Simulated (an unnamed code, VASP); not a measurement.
# One calculation of RbCl, two programs

```xyz
2
Lattice="0.0000 3.3171 3.3171 3.3171 0.0000 3.3171 3.3171 3.3171 0.0000" Properties=species:S:1:pos:R:3 pbc="T T T"
Rb    0.0000    0.0000    0.0000
Cl    3.3171    3.3171    3.3171
```

Change from the starting cell: volume scaled by 1.04.

Alike in both runs: task single point; functional PBEsol; k mesh 7 × 7 × 7; occupations fermi-dirac, width 0.02 eV; no spin polarisation.

|  | VASP | unnamed code |
| --- | --- | --- |
| version | VASP 6.6.1 | unnamed code |
| potentials or method | VASP PAW PBE potentials, release 64 (Rb_sv, Cl), cutoff 500 eV | all-electron LAPW, scalar-relativistic |

```tsv
	VASP	unnamed code	unnamed code less VASP
gap on the k mesh at the Fermi level (eV)	4.78	4.78	+0.004
pressure (GPa)	-0.6	-0.6	0.00
```

VASP's potentials were made for PBE, not for PBEsol. The unnamed code ran all-electron here, and VASP with PAW potentials.

How long it took:

- unnamed code: 5.8 s of wall time on 1 thread of an Arm Neoverse V2, started by `dft run input.yaml --threads 1 --pin off --max-ram 3072MiB --backend cpu --events-out ev --progress --plain --runs-dir out`.

Each run was timed once on a host shared with other jobs, which can slow it. A time includes anything else that the run computed. The unnamed code was a development build. These times show the scale of the cost.
